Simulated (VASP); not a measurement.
# W (P6_3/mmc) in VASP: further runs

W is run at these levels: r2SCAN; tasks: single point.

Everything below comes from runs of VASP 6.6.1. Logs are shortened: lines on timing, memory, paths and dates and some standing lists are left out, and cuts for length are marked.

### 1 The cell of the first run

It takes space group P6_3/mmc (No. 194, hexagonal). Conventional cell: a = 2.837 Å, b = 2.837 Å, c = 10.087 Å, α = 90.00°, β = 90.00°, γ = 120.00°. Within 3.7 Å of W (site symmetry -3m) lie 12 W at 2.84 to 3.01 Å. Within 3.7 Å of W (site symmetry -6m2) lie 12 W at 2.84 to 3.01 Å.

This isn't the form of W at room conditions, which is bcc.

### 2 Single point, r2SCAN (17.57 Å³/atom)

Contents of POSCAR:

```
W
1.0
    2.8366129994      0.0000000000      0.0000000000
   -1.4183064997      2.4565789182      0.0000000000
    0.0000000000      0.0000000000     10.0867623661
W
4
Direct
    1.0000000000      0.0000000000      1.0000000000
    0.0000000000      1.0000000000      0.5000000000
    0.3333333333      0.6666666667      0.2500000000
    0.6666666667      0.3333333333      0.7500000000
```

Contents of INCAR.step1:

```
  ALGO = Normal
  EDIFF = 1E-4
  ENCUT = 520
  GGA = PE
  ISMEAR = -1
  LASPH = True
  LCHARG = False
  LREAL = False
  LWAVE = True
  NBANDS = 36
  NELM = 60
  PREC = Accurate
  SIGMA = 0.1
```

Contents of INCAR.step2:

```
  ALGO = Normal
  EDIFF = 1E-7
  ENCUT = 520
  ISIF = 2
  ISMEAR = -1
  ISTART = 1
  LASPH = True
  LCHARG = False
  LMIXTAU = True
  LREAL = False
  LWAVE = False
  METAGGA = R2SCAN
  NBANDS = 36
  NELM = 60
  PREC = Accurate
  SIGMA = 0.1
```

Contents of KPOINTS:

```
k-points
0
Gamma
  15 15 4
```

Potentials or basis: VASP PAW PBE potentials, release 64 (W_sv).

Launch:

```console
cat potpaw_PBE.64/W_sv/POTCAR > POTCAR
cp INCAR.step1 INCAR
mpirun -np 1 vasp_std > vasp.out
cp INCAR.step2 INCAR
mpirun -np 1 vasp_std > vasp.out
```

OUTCAR:

```text
EDIFF = 1E-7
   ENCUT = 520
   ISIF = 2
   ISMEAR = -1
   ISTART = 1
   LASPH = True
   LREAL = False
   METAGGA = R2SCAN
   NELM = 60
   PREC = Accurate

 ion  position               nearest neighbor table
   1  0.000  0.000  0.000-   3 3.01   4 3.01   4 3.01   3 3.01   4 3.01   3 3.01
   2  0.000  0.000  0.500-   3 3.01   4 3.01   4 3.01   3 3.01   4 3.01   3 3.01
   3  0.333  0.667  0.250-   1 3.01   2 3.01   1 3.01   2 3.01   1 3.01   2 3.01
   4  0.667  0.333  0.750-   1 3.01   2 3.01   1 3.01   2 3.01   1 3.01   2 3.01

  LATTYP: Found a hexagonal cell.
 ALAT       =     2.8366129994
 C/A-ratio  =     3.5559176977

  Lattice vectors:

 A1 = (   2.8366129994,   0.0000000000,   0.0000000000)
 A2 = (  -1.4183064997,   2.4565789182,   0.0000000000)
 A3 = (   0.0000000000,   0.0000000000,  10.0867623661)

Analysis of symmetry for initial positions (statically):
=====================================================================
 Subroutine PRICEL returns:
 Original cell was already a primitive cell.

 Routine SETGRP: Setting up the symmetry group for a
 hexagonal supercell.

 Subroutine GETGRP returns: Found 24 space group operations
 (whereof 12 operations were pure point group operations)
 out of a pool of 24 trial point group operations.

The static configuration has the point symmetry D_3d.
 The point group associated with its full space group is D_6h.

Analysis of symmetry for dynamics (positions and initial velocities):
=====================================================================
 Subroutine PRICEL returns:
 Original cell was already a primitive cell.

 Routine SETGRP: Setting up the symmetry group for a
 hexagonal supercell.

 Subroutine GETGRP returns: Found 24 space group operations
 (whereof 12 operations were pure point group operations)
 out of a pool of 24 trial point group operations.

The dynamic configuration has the point symmetry D_3d.
 The point group associated with its full space group is D_6h.

 Subroutine INISYM returns: Found 24 space group operations
 (whereof 12 operations are pure point group operations),
 and found     1 'primitive' translations

----------------------------------------------------------------------------------------

                                     Primitive cell

  volume of cell :      70.2882

  direct lattice vectors                    reciprocal lattice vectors
     2.836612999  0.000000000  0.000000000     0.352533109  0.203535085  0.000000000
    -1.418306500  2.456578918  0.000000000     0.000000000  0.407070171  0.000000000
     0.000000000  0.000000000 10.086762366     0.000000000  0.000000000  0.099139839

  length of vectors
     2.836612999  2.836612999 10.086762366     0.407070171  0.407070171  0.099139839

  position of ions in fractional coordinates (direct lattice)
     0.000000000  0.000000000  0.000000000
     0.000000000  0.000000000  0.500000000
     0.333333333  0.666666667  0.250000000
     0.666666667  0.333333333  0.750000000

  ion indices of the primitive-cell ions
   primitive index   ion index
                 1           1
                 2           2
                 3           3
                 4           4

----------------------------------------------------------------------------------------

 KPOINTS: k-points

Automatic generation of k-mesh.
 Grid dimensions read from file:
 generate k-points for:   15   15    4

 Generating k-lattice:

  Cartesian coordinates                     Fractional coordinates (reciprocal lattice)
     0.023502207  0.013569006  0.000000000     0.066666667  0.000000000  0.000000000
     0.000000000  0.027138011  0.000000000     0.000000000  0.066666667  0.000000000
     0.000000000  0.000000000  0.024784960     0.000000000  0.000000000  0.250000000

  Length of vectors
     0.027138011  0.027138011  0.024784960

  Shift w.r.t. Gamma in fractional coordinates (k-lattice)
     0.000000000  0.000000000  0.000000000

 Subroutine IBZKPT returns following result:
 ===========================================

 Found     81 irreducible k-points:

 Following reciprocal coordinates:
            Coordinates               Weight
  0.000000  0.000000  0.000000      1.000000
  0.066667  0.000000  0.000000      6.000000
  0.133333  0.000000  0.000000      6.000000
  0.200000 -0.000000  0.000000      6.000000
  0.266667  0.000000  0.000000      6.000000
  0.333333  0.000000  0.000000      6.000000
[... 16 lines left out ...]
  0.333333  0.200000  0.000000     12.000000
  0.400000  0.200000  0.000000      6.000000
 [... further k-points ...]
   k-points           NKPTS =     81   k-points in BZ     NKDIM =     81   number of bands    NBANDS=     36
   number of dos      NEDOS =    301   number of ions     NIONS =      4
   total plane-waves  NPLWV =  46080
   dimension x,y,z NGX =    24 NGY =   24 NGZ =   80
   dimension x,y,z NGXF=    48 NGYF=   48 NGZF=  160
   ions per type =               4
   NGX,Y,Z   is equivalent  to a cutoff of  14.07, 14.07, 13.19 a.u.
   NGXF,Y,Z  is equivalent  to a cutoff of  28.13, 28.13, 26.37 a.u.
 SYSTEM =  unknown system
   PREC   = accura    normal or accurate (medium, high low for compatibility)
   ISTART =      1    job   : 0-new  1-cont  2-samecut
   ICHARG =      0    charge: 1-file 2-atom 10-const
   ISPIN  =      1    spin polarized calculation?
   LNONCOLLINEAR =      F non collinear calculations
   LSORBIT =      F    spin-orbit coupling
   LASPH  =      T    aspherical Exc in radial PAW
   ENCUT  =  520.0 eV  38.22 Ry    6.18 a.u.   5.27  5.27 18.75*2*pi/ulx,y,z
   NELM   =     60;   NELMIN=  2; NELMDL=  0     # of ELM steps
   EDIFF  = 0.1E-06   stopping-criterion for ELM
   LREAL  =      F    real-space projection
   EDIFFG = 0.1E-05   stopping-criterion for IOM
   NSW    =      0    number of steps for IOM
   IBRION =     -1    ionic relax: 0-MD 1-quasi-New 2-CG
   NFREE  =      0    steps in history (QN), initial steepest desc. (CG)
   ISIF   =      2    stress and relaxation
   ISYM   =      2    0-nonsym 1-usesym 2-fastsym
   POTIM  = 0.5000    time-step for ionic-motion
   TEBEG  =    0.0;   TEEND  =   0.0 temperature during run
   PSTRESS=    0.0 pullay stress
   NELECT =      56.0000    total number of electrons
   NUPDOWN=      -1.0000    fix difference up-down
   EMIN   =  10.00;   EMAX   =-10.00  energy-range for DOS
   EFERMI =   0.00;   METHOD = LEGACY
   ISMEAR =    -1;   SIGMA  =   0.10  broadening in eV -4-tet -1-fermi 0-gaus
   EFERMI_NEDOS =   21; number of points for ismear=-14 and -15
   IALGO  =     38    algorithm
   IMIX   =      4    mixing-type and parameters
     AMIX     =   0.40;   BMIX     =  1.00
     AMIX_MAG =   1.60;   BMIX_MAG =  1.00
  volume/ion in A,a.u.               =      17.57       118.58
  Fermi-wavevector in a.u.,A,eV,Ry     =   1.517668  2.867976 31.338499  2.303315
  Thomas-Fermi vector in A             =   2.626892
   LORBIT       =      0    0 simple, 1 ext, 2 COOP (PROOUT), +10 PAW based schemes
   METAGGA = R2SCAN    functional components
   LHFCALC =     F    Hartree Fock is set to
   AEXX    =    0.0000 exact exchange contribution
   IVDW    =     0    specifies the selected vdW correction
   LEPSILON=     F    determine dielectric tensor
   LRPA    =     F    only Hartree local field effects (RPA)
 non-spin polarized calculation
  energy-cutoff  :      520.00
  volume of cell :       70.29
 maximum number of plane-waves:      1910
 NGX is ok and might be reduce to    24

 number of electron      55.9999995 magnetization

 Free energy of the ion-electron system (eV)
  ---------------------------------------------------
  ext. energy  EPLUGINS =         0.00000000
  ---------------------------------------------------
  free energy    TOTEN  =      -202.96499883 eV

  energy without entropy =     -202.84008959  energy(sigma->0) =     -202.90254421

 E-fermi :   9.5640     XC(G=0): -14.2860

 val. band max:        9.5612158301   @ k =   0.4000   0.2000   0.2500
 cond. band min:       9.5810667305   @ k =   0.0667   0.0000   0.2500
 fundamental gap:      0.0198509004
 Fermi energy:         9.5639731678

 k-point     1 :       0.0000    0.0000    0.0000
  band No.  band energies     occupation
      1     -66.3166      2.00000
      2     -66.2966      2.00000
      3     -66.2728      2.00000
      4     -66.2527      2.00000
      5     -30.2710      2.00000
      6     -29.9067      2.00000
[... 28 lines left out ...]
     35      12.5495      0.00000
     36      12.5495      0.00000

 k-point     2 :       0.0667    0.0000    0.0000
  band No.  band energies     occupation
      1     -66.3124      2.00000
      2     -66.2930      2.00000
      3     -66.2692      2.00000
      4     -66.2496      2.00000
      5     -30.2577      2.00000
      6     -29.9035      2.00000
[... 28 lines left out ...]
     35      12.5817      0.00000
     36      12.6132      0.00000

 k-point     3 :       0.1333    0.0000    0.0000
  band No.  band energies     occupation
      1     -66.3006      2.00000
      2     -66.2827      2.00000
      3     -66.2589      2.00000
      4     -66.2408      2.00000
      5     -30.2190      2.00000
      6     -29.8970      2.00000
[... 28 lines left out ...]
     35      12.5793      0.00000
     36      12.7171      0.00000

 k-point     4 :       0.2000   -0.0000    0.0000
  band No.  band energies     occupation
      1     -66.2830      2.00000
      2     -66.2675      2.00000
      3     -66.2436      2.00000
      4     -66.2281      2.00000
      5     -30.1594      2.00000
      6     -29.9017      2.00000
[... 28 lines left out ...]
     35      12.5466      0.00000
     36      12.7407      0.00000

 k-point     5 :       0.2667    0.0000    0.0000
  band No.  band energies     occupation
      1     -66.2623      2.00000
      2     -66.2500      2.00000
      3     -66.2261      2.00000
      4     -66.2138      2.00000
      5     -30.0893      2.00000
      6     -29.9656      2.00000
[... 655 lines left out ...]
 k-point    22 :       0.2667    0.2000    0.0000
  band No.  band energies     occupation
      1     -66.2217      2.00000
      2     -66.2168      2.00000
      3     -66.1929      2.00000
      4     -66.1880      2.00000
      5     -30.1397      2.00000
      6     -30.1226      2.00000
[... 28 lines left out ...]
     35      13.9594      0.00000
     36      14.0731      0.00000

 k-point    23 :       0.3333    0.2000    0.0000
  band No.  band energies     occupation
      1     -66.2108      2.00000
      2     -66.2084      2.00000
      3     -66.1845      2.00000
      4     -66.1820      2.00000
      5     -30.1961      2.00000
      6     -30.1690      2.00000
[... 28 lines left out ...]
     35      13.9603      0.00000
     36      14.0436      0.00000

 k-point    24 :       0.4000    0.2000    0.0000
  band No.  band energies     occupation
      1     -66.2068      2.00000
      2     -66.2054      2.00000
      3     -66.1815      2.00000
      4     -66.1800      2.00000
      5     -30.2171      2.00000
      6     -30.1850      2.00000
[... 28 lines left out ...]
     35      13.8140      0.00000
     36      13.9440      0.00000

 [... further k-points ...]
[... 5 lines left out ...]
  --------------------------------------------------------------------------------------
  -------------------------------------------------------------------------------------
  Total       -8.7551044     -8.7551044     -7.2429786      0.0000000      0.0000000     -0.0000000
  in kB     -199.5672694   -199.5672694   -165.0992819      0.0000000      0.0000000     -0.0000000
  external PRESSURE =    -188.0779402 kB  Pullay stress =       0.0000000 kB

 VOLUME and BASIS-vectors are now :
 -----------------------------------------------------------------------------
  energy-cutoff  :      520.00
  volume of cell :       70.29
      direct lattice vectors                 reciprocal lattice vectors
     2.836612999  0.000000000  0.000000000     0.352533109  0.203535085  0.000000000
    -1.418306500  2.456578918  0.000000000     0.000000000  0.407070171  0.000000000
     0.000000000  0.000000000 10.086762366     0.000000000  0.000000000  0.099139839

 POSITION                                       TOTAL-FORCE (eV/Angst)
 -----------------------------------------------------------------------------------
      0.00000      0.00000      0.00000         0.000000      0.000000     -0.000000
      0.00000      0.00000      5.04338         0.000000      0.000000     -0.000000
     -0.00000      1.63772      2.52169        -0.000000      0.000000      0.000000
      1.41831      0.81886      7.56507         0.000000     -0.000000      0.000000
 -----------------------------------------------------------------------------------
    total drift:                               -0.000000      0.000000     -0.000000

  FREE ENERGIE OF THE ION-ELECTRON SYSTEM (eV)
  ---------------------------------------------------
  free  energy   TOTEN  =      -202.9649988303 eV

  energy  without entropy=     -202.8400895947  energy(sigma->0) =     -202.90254421
```

It took 11 min on 1 thread of Intel Xeon Platinum 8488C (Sapphire Rapids), shared host; peak memory 0.3 GiB.

Results:

```
Free energy            : -202.9650 eV
Pressure               : -18.8 GPa
Band gap on the k mesh : zero (bands 28 and 29 overlap by 1.51 eV)
```

Levels at points of the mesh, in eV from the Fermi level:
```csv
k point,band 24,band 25,band 26,band 27,band 28,band 29,band 30,band 31,band 32,band 33
"(0.00, 0.00, 0.00)",-0.67,-0.49,-0.49,-0.37,-0.37,-0.12,-0.12,0.03,0.03,2.25
"(0.00, 0.00, 0.50)",-1.56,-0.39,-0.39,-0.39,-0.39,-0.10,-0.10,-0.10,-0.10,2.56
```

Caveat: the cell stands under tension; the PAW data sets were made with another functional, which shifts forces and pressure a little; spin-orbit coupling is left out, which moves the levels of the heavy elements.

(Part 1 of 2 ends here.)
